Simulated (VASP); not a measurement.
# Cu3N (Pm-3m) in VASP: notebook

Cu3N is run at these levels: LDA, HSE06; tasks: relaxation of cell and atoms, single point.

Everything below comes from runs of VASP 6.6.1. Logs are shortened: lines on timing, memory, paths and dates and some standing lists are left out, and cuts for length are marked.

**1. The cell of the first run**

It takes space group Pm-3m (No. 221, cubic). Conventional cell: a = 3.829 Å, b = 3.829 Å, c = 3.829 Å, α = 90.00°, β = 90.00°, γ = 90.00°. Cu (site symmetry 4/mmm) has 2 N at 1.91 Å within 2.5 Å. N (site symmetry m-3m) has 6 Cu at 1.91 Å within 2.5 Å.

**2. Relaxation of cell and atoms, LDA**

File INCAR:

```
PREC = Accurate
ENCUT = 820
EDIFF = 1E-7
ISMEAR = -1
SIGMA = 0.02
LREAL = F
LASPH = T
NELM = 120
ALGO = Normal
ISIF = 3
LWAVE = F
LCHARG = F
IBRION = 2
NSW = 80
EDIFFG = -0.005
GGA_COMPAT = F
NELMIN = 4
```

File KPOINTS:

```
Automatic mesh
0
Gamma
  6 6 6
```

File POSCAR:

```
Cu3N
1.0
    3.8288425827      0.0000000000      0.0000000000
    0.0000000000      3.8288425827      0.0000000000
    0.0000000000      0.0000000000      3.8288425827
Cu N
3 1
Direct
    0.5000000000      0.0000000000      0.0000000000
    0.0000000000      0.5000000000      0.0000000000
    0.0000000000      0.0000000000      0.5000000000
    0.0000000000      0.0000000000      0.0000000000
```

Potentials or basis: VASP PAW LDA potentials, release 64 (Cu_sv_GW, N).

On the command line:

```bash
$ cat potpaw_LDA.64/Cu_sv_GW/POTCAR potpaw_LDA.64/N/POTCAR > POTCAR
$ mpirun -np 1 vasp_std > vasp.out
```

OUTCAR:

```text
PREC = Accurate
   ENCUT = 820
   EDIFF = 1E-7
   ISMEAR = -1
   LREAL = F
   LASPH = T
   NELM = 120
   ISIF = 3
   IBRION = 2
   NSW = 80
   EDIFFG = -0.005
   NELMIN = 4

 ion  position               nearest neighbor table
   1  0.500  0.000  0.000-   4 1.91   4 1.91
   2  0.000  0.500  0.000-   4 1.91   4 1.91
   3  0.000  0.000  0.500-   4 1.91   4 1.91
   4  0.000  0.000  0.000-   1 1.91   2 1.91   3 1.91   3 1.91   2 1.91   1 1.91

  LATTYP: Found a simple cubic cell.
 ALAT       =     3.8288425827

  Lattice vectors:

 A1 = (   3.8288425827,   0.0000000000,   0.0000000000)
 A2 = (   0.0000000000,   3.8288425827,   0.0000000000)
 A3 = (   0.0000000000,   0.0000000000,   3.8288425827)

Analysis of symmetry for initial positions (statically):
=====================================================================
 Subroutine PRICEL returns:
 Original cell was already a primitive cell.

 Routine SETGRP: Setting up the symmetry group for a
 simple cubic supercell.

 Subroutine GETGRP returns: Found 48 space group operations
 (whereof 48 operations were pure point group operations)
 out of a pool of 48 trial point group operations.

The static configuration has the point symmetry O_h .

Analysis of symmetry for dynamics (positions and initial velocities):
=====================================================================
 Subroutine PRICEL returns:
 Original cell was already a primitive cell.

 Routine SETGRP: Setting up the symmetry group for a
 simple cubic supercell.

 Subroutine GETGRP returns: Found 48 space group operations
 (whereof 48 operations were pure point group operations)
 out of a pool of 48 trial point group operations.

The dynamic configuration has the point symmetry O_h .

 Subroutine INISYM returns: Found 48 space group operations
 (whereof 48 operations are pure point group operations),
 and found     1 'primitive' translations

----------------------------------------------------------------------------------------

                                     Primitive cell

  volume of cell :      56.1310

  direct lattice vectors                    reciprocal lattice vectors
     3.828842583  0.000000000  0.000000000     0.261175532  0.000000000  0.000000000
     0.000000000  3.828842583  0.000000000     0.000000000  0.261175532  0.000000000
     0.000000000  0.000000000  3.828842583     0.000000000  0.000000000  0.261175532

  length of vectors
     3.828842583  3.828842583  3.828842583     0.261175532  0.261175532  0.261175532

  position of ions in fractional coordinates (direct lattice)
     0.500000000  0.000000000  0.000000000
     0.000000000  0.500000000  0.000000000
     0.000000000  0.000000000  0.500000000
     0.000000000  0.000000000  0.000000000

  ion indices of the primitive-cell ions
   primitive index   ion index
                 1           1
                 2           2
                 3           3
                 4           4

----------------------------------------------------------------------------------------

 KPOINTS: Automatic mesh

Automatic generation of k-mesh.
 Grid dimensions read from file:
 generate k-points for:    6    6    6

 Generating k-lattice:

  Cartesian coordinates                     Fractional coordinates (reciprocal lattice)
     0.043529255  0.000000000  0.000000000     0.166666667  0.000000000  0.000000000
     0.000000000  0.043529255  0.000000000     0.000000000  0.166666667  0.000000000
     0.000000000  0.000000000  0.043529255     0.000000000  0.000000000  0.166666667

  Length of vectors
     0.043529255  0.043529255  0.043529255

  Shift w.r.t. Gamma in fractional coordinates (k-lattice)
     0.000000000  0.000000000  0.000000000

 Subroutine IBZKPT returns following result:
 ===========================================

 Found     20 irreducible k-points:

 Following reciprocal coordinates:
            Coordinates               Weight
  0.000000  0.000000  0.000000      1.000000
  0.166667  0.000000  0.000000      6.000000
  0.333333  0.000000  0.000000      6.000000
  0.500000  0.000000  0.000000      3.000000
  0.166667  0.166667  0.000000     12.000000
  0.333333  0.166667  0.000000     24.000000
[... 12 lines left out ...]
  0.500000  0.500000  0.333333      6.000000
  0.500000  0.500000  0.500000      1.000000
   k-points           NKPTS =     20   k-points in BZ     NKDIM =     20   number of bands    NBANDS=     37
   number of dos      NEDOS =    301   number of ions     NIONS =      4
   total plane-waves  NPLWV =  46656
   dimension x,y,z NGX =    36 NGY =   36 NGZ =   36
   dimension x,y,z NGXF=    72 NGYF=   72 NGZF=   72
   ions per type =               3   1
   NGX,Y,Z   is equivalent  to a cutoff of  15.63, 15.63, 15.63 a.u.
   NGXF,Y,Z  is equivalent  to a cutoff of  31.26, 31.26, 31.26 a.u.
 SYSTEM =  unknown system
   PREC   = accura    normal or accurate (medium, high low for compatibility)
   ISTART =      0    job   : 0-new  1-cont  2-samecut
   ICHARG =      2    charge: 1-file 2-atom 10-const
   ISPIN  =      1    spin polarized calculation?
   LNONCOLLINEAR =      F non collinear calculations
   LSORBIT =      F    spin-orbit coupling
   LASPH  =      T    aspherical Exc in radial PAW
   ENCUT  =  820.0 eV  60.27 Ry    7.76 a.u.   8.94  8.94  8.94*2*pi/ulx,y,z
   NELM   =    120;   NELMIN=  4; NELMDL= -5     # of ELM steps
   EDIFF  = 0.1E-06   stopping-criterion for ELM
   LREAL  =      F    real-space projection
   EDIFFG = -.5E-02   stopping-criterion for IOM
   NSW    =     80    number of steps for IOM
   IBRION =      2    ionic relax: 0-MD 1-quasi-New 2-CG
   NFREE  =      1    steps in history (QN), initial steepest desc. (CG)
   ISIF   =      3    stress and relaxation
   ISYM   =      2    0-nonsym 1-usesym 2-fastsym
   POTIM  = 0.5000    time-step for ionic-motion
   TEBEG  =    0.0;   TEEND  =   0.0 temperature during run
   PSTRESS=    0.0 pullay stress
   NELECT =      62.0000    total number of electrons
   NUPDOWN=      -1.0000    fix difference up-down
   EMIN   =  10.00;   EMAX   =-10.00  energy-range for DOS
   EFERMI =   0.00;   METHOD = LEGACY
   ISMEAR =    -1;   SIGMA  =   0.02  broadening in eV -4-tet -1-fermi 0-gaus
   EFERMI_NEDOS =   21; number of points for ismear=-14 and -15
   IALGO  =     38    algorithm
   IMIX   =      4    mixing-type and parameters
     AMIX     =   0.40;   BMIX     =  1.00
     AMIX_MAG =   1.60;   BMIX_MAG =  1.00
  volume/ion in A,a.u.               =      14.03        94.70
  Fermi-wavevector in a.u.,A,eV,Ry     =   1.692276  3.197938 38.964342  2.863798
  Thomas-Fermi vector in A             =   2.773892
   LORBIT       =      0    0 simple, 1 ext, 2 COOP (PROOUT), +10 PAW based schemes
   GGA     = CA    functional components
   LHFCALC =     F    Hartree Fock is set to
   AEXX    =    0.0000 exact exchange contribution
   IVDW    =     0    specifies the selected vdW correction
   LEPSILON=     F    determine dielectric tensor
   LRPA    =     F    only Hartree local field effects (RPA)
 conjugate gradient relaxation of ions
 non-spin polarized calculation
  energy-cutoff  :      820.00
  volume of cell :       56.13
 maximum number of plane-waves:      3028
 NGX is ok and might be reduce to    36

--------------------------------------- Ionic step        1  -------------------------------------------

 number of electron      61.9999962 magnetization

 Free energy of the ion-electron system (eV)
  ---------------------------------------------------
  ext. energy  EPLUGINS =         0.00000000
  ---------------------------------------------------
  free energy    TOTEN  =       -22.45478736 eV

  energy without entropy =      -22.45476234  energy(sigma->0) =      -22.45477485

 E-fermi :   4.5263     XC(G=0): -11.5682

 val. band max:        4.4122254060   @ k =   0.5000   0.5000   0.5000
 cond. band min:       4.6403798570   @ k =   0.5000   0.5000   0.0000
 fundamental gap:      0.2281544509
 Fermi energy:         4.5262803056

 k-point     1 :       0.0000    0.0000    0.0000
  band No.  band energies     occupation
      1    -107.0307      2.00000
      2    -107.0243      2.00000
      3    -107.0243      2.00000
      4     -65.1861      2.00000
      5     -65.1861      2.00000
      6     -65.1861      2.00000
[... 29 lines left out ...]
     36      10.9384      0.00000
     37      10.9384      0.00000

 k-point     2 :       0.1667    0.0000    0.0000
  band No.  band energies     occupation
      1    -107.0304      2.00000
      2    -107.0249      2.00000
      3    -107.0245      2.00000
      4     -65.1861      2.00000
      5     -65.1861      2.00000
      6     -65.1861      2.00000
[... 868 lines left out ...]
  FORCE on cell =-STRESS in cart. coord.  units (eV):
  Direction    XX          YY          ZZ          XY          YZ          ZX
  --------------------------------------------------------------------------------------
  -------------------------------------------------------------------------------------
  Total        0.0620845      0.0620845      0.0620845     -0.0000000     -0.0000000      0.0000000
  in kB        1.9300896      1.9300896      1.9300896     -0.0000000     -0.0000000      0.0000000
  external PRESSURE =       1.9300896 kB  Pullay stress =       0.0000000 kB

 VOLUME and BASIS-vectors are now :
 -----------------------------------------------------------------------------
  energy-cutoff  :      820.00
  volume of cell :       51.54
      direct lattice vectors                 reciprocal lattice vectors
     3.721392185 -0.000000000  0.000000000     0.268716639  0.000000000 -0.000000000
    -0.000000000  3.721392185 -0.000000000     0.000000000  0.268716639  0.000000000
     0.000000000 -0.000000000  3.721392185    -0.000000000  0.000000000  0.268716639

 POSITION                                       TOTAL-FORCE (eV/Angst)
 -----------------------------------------------------------------------------------
      1.86070     -0.00000      0.00000         0.000000      0.000000      0.000000
     -0.00000      1.86070     -0.00000        -0.000000      0.000000      0.000000
      0.00000     -0.00000      1.86070         0.000000     -0.000000      0.000000
      0.00000      0.00000      0.00000         0.000000      0.000000      0.000000
 -----------------------------------------------------------------------------------
    total drift:                                0.000000      0.000000     -0.000000

  FREE ENERGIE OF THE ION-ELECTRON SYSTEM (eV)
  ---------------------------------------------------
  free  energy   TOTEN  =       -22.6175157394 eV

  energy  without entropy=      -22.6168184035  energy(sigma->0) =      -22.61716707

--------------------------------------- Ionic step        5  -------------------------------------------

 number of electron      62.0000042 magnetization

 Free energy of the ion-electron system (eV)
  ---------------------------------------------------
  ext. energy  EPLUGINS =         0.00000000
  ---------------------------------------------------
  free energy    TOTEN  =       -22.61756058 eV

  energy without entropy =      -22.61683670  energy(sigma->0) =      -22.61719864

 E-fermi :   5.3282     XC(G=0): -12.0429

 val. band max:        5.3075252800   @ k =   0.5000   0.5000   0.0000
 cond. band min:       5.3511905330   @ k =   0.5000   0.5000   0.5000
 fundamental gap:      0.0436652530
 Fermi energy:         5.3282465789

 k-point     1 :       0.0000    0.0000    0.0000
  band No.  band energies     occupation
      1    -106.4378      2.00000
      2    -106.4278      2.00000
      3    -106.4278      2.00000
      4     -64.6237      2.00000
      5     -64.6237      2.00000
      6     -64.6237      2.00000
[... 29 lines left out ...]
     36      11.9955      0.00000
     37      11.9955      0.00000

 k-point     2 :       0.1667    0.0000    0.0000
  band No.  band energies     occupation
      1    -106.4372      2.00000
      2    -106.4284      2.00000
      3    -106.4279      2.00000
      4     -64.6234      2.00000
      5     -64.6234      2.00000
      6     -64.6233      2.00000
[... 754 lines left out ...]
  FORCE on cell =-STRESS in cart. coord.  units (eV):
  Direction    XX          YY          ZZ          XY          YZ          ZX
  --------------------------------------------------------------------------------------
  -------------------------------------------------------------------------------------
  Total       -0.0183548     -0.0183548     -0.0183548      0.0000000      0.0000000     -0.0000000
  in kB       -0.5694356     -0.5694356     -0.5694356      0.0000000      0.0000000     -0.0000000
  external PRESSURE =      -0.5694356 kB  Pullay stress =       0.0000000 kB

 VOLUME and BASIS-vectors are now :
 -----------------------------------------------------------------------------
  energy-cutoff  :      820.00
  volume of cell :       51.64
      direct lattice vectors                 reciprocal lattice vectors
     3.723964958 -0.000000000  0.000000000     0.268530991  0.000000000  0.000000000
    -0.000000000  3.723964958 -0.000000000     0.000000000  0.268530991  0.000000000
    -0.000000000 -0.000000000  3.723964958    -0.000000000  0.000000000  0.268530991

 POSITION                                       TOTAL-FORCE (eV/Angst)
 -----------------------------------------------------------------------------------
      1.86198     -0.00000      0.00000        -0.000000      0.000000      0.000000
      3.72396      1.86198      0.00000        -0.000000     -0.000000      0.000000
     -0.00000      3.72396      1.86198         0.000000     -0.000000      0.000000
      0.00000      0.00000     -0.00000         0.000000      0.000000      0.000000
 -----------------------------------------------------------------------------------
    total drift:                                0.000000      0.000000     -0.000000

  FREE ENERGIE OF THE ION-ELECTRON SYSTEM (eV)
  ---------------------------------------------------
  free  energy   TOTEN  =       -22.6175605777 eV

  energy  without entropy=      -22.6168366953  energy(sigma->0) =      -22.61719864

 reached required accuracy - stopping structural energy minimisation
```

It took 6.7 min on 1 thread of Intel Xeon Platinum 8259CL at 2.50GHz (Skylake/Cascade Lake), shared host; peak memory 0.23 GiB.

Results:

```yaml
Free_energy: -22.6176 eV
Relaxed_volume: 12.91 Å³/atom
Relaxed_cell: a = 3.724 Å, b = 3.724 Å, c = 3.724 Å, α = 90.00°, β = 90.00°, γ = 90.00°
Space_group_after_relaxing_to_0.1_Å: Pm-3m (No. 221)
Energy_gained_by_relaxing: 40.7 meV/atom
Ionic_steps: 5
Pressure_after_relaxing: -0.1 GPa
Band_gap_on_the_k_mesh: zero (bands 31 and 32 overlap by 0.04 eV)
```

Step by step:
```tsv
step	energy change (eV)	largest force (eV/Å)	pressure (GPa)	volume (Å³)
1	0.0000	0.0000	-10.77	56.13
2	-0.0822	0.0000	9.60	48.81
3	-0.1628	0.0000	-0.36	51.65
4	-0.1627	0.0000	0.19	51.54
5	-0.1628	0.0000	-0.06	51.64
```

Final structure:
```cif
data_structure
_symmetry_space_group_name_H-M 'P 1'
_symmetry_Int_Tables_number 1
_cell_length_a 3.7240
_cell_length_b 3.7240
_cell_length_c 3.7240
_cell_angle_alpha 90.000
_cell_angle_beta 90.000
_cell_angle_gamma 90.000
_cell_volume 51.64
loop_
_atom_site_label
_atom_site_type_symbol
_atom_site_fract_x
_atom_site_fract_y
_atom_site_fract_z
_atom_site_occupancy
Cu1 Cu 0.50000 0.00000 0.00000 1
Cu2 Cu 0.00000 0.50000 0.00000 1
Cu3 Cu 0.00000 0.00000 0.50000 1
N1 N 0.00000 0.00000 0.00000 1
```

Caveat: semilocal functionals underestimate gaps, and a narrow one can read as zero.

**3. Single point, HSE06**

This run uses another cell than the first one, of 13.60 Å³/atom.

File POSCAR:

```
Cu3N
1.0
    3.7893700857      0.0000000000      0.0000000000
    0.0000000000      3.7893700857      0.0000000000
    0.0000000000      0.0000000000      3.7893700857
Cu N
3 1
Direct
    0.5000000000      0.0000000000      0.0000000000
    0.0000000000      0.5000000000      0.0000000000
    0.0000000000      0.0000000000      0.5000000000
    0.0000000000      0.0000000000      0.0000000000
```

File INCAR.step1:

```
PREC = Accurate ; ENCUT = 520
EDIFF = 1E-5 ; ISMEAR = -1
SIGMA = 0.02 ; LREAL = F
LASPH = T ; NELM = 120
ALGO = Normal ; ISIF = 2
LWAVE = T ; GGA = PE
NBANDS = 27 ; GGA_COMPAT = F
```

File INCAR.step2:

```
PREC = Accurate ; ENCUT = 520
EDIFF = 1E-6 ; ISMEAR = -1
SIGMA = 0.02 ; LREAL = F
LASPH = T ; NELM = 120
ALGO = Normal ; ISIF = 2
LWAVE = F ; LCHARG = T
GGA = PE ; LHFCALC = T
HFSCREEN = 0.2079 ; PRECFOCK = Normal
LELF = T ; LVHAR = T
ISTART = 1 ; NBANDS = 27
GGA_COMPAT = F
```

File KPOINTS:

```
Automatic mesh
0
Gamma
  4 4 4
```

Potentials or basis: VASP PAW PBE potentials, release 64 (Cu, N).

On the command line:

```bash
$ cat potpaw_PBE.64/Cu/POTCAR potpaw_PBE.64/N/POTCAR > POTCAR
$ cp INCAR.step1 INCAR
$ mpirun -np 1 vasp_std > vasp.out
$ cp INCAR.step2 INCAR
$ mpirun -np 1 vasp_std > vasp.out
```

It took 61 min on 1 thread of AMD EPYC 7R13 (Zen 3), shared host; peak memory 0.25 GiB.

The run converged. Its results:

- Free energy: -20.4147 eV
- Pressure: 3.8 GPa
- Band gap on the k mesh: 0.90 eV (least direct gap 1.63 eV)

Levels at points of the mesh, in eV from the valence-band top:
| k point | band 17 | band 18 | band 19 | band 20 | band 21 | band 22 |
| --- | --- | --- | --- | --- | --- | --- |
| (0.00, 0.00, 0.00) | -2.72 | -2.72 | -2.62 | 2.37 | 6.98 | 6.98 |
| (0.50, 0.00, 0.00) | -2.72 | -1.87 | -1.87 | 3.12 | 4.66 | 8.66 |
| (0.50, 0.50, 0.00) | -1.42 | -1.42 | -0.95 | 0.90 | 5.41 | 6.46 |
| (0.50, 0.50, 0.50) | 0.00 | 0.00 | 0.00 | 1.77 | 1.77 | 1.77 |

Caveat: the cell stands under pressure; the PAW data sets were made with another functional, which shifts forces and pressure a little.

The gap in the log of VASP goes by the Fermi energy; the results here count the filled bands.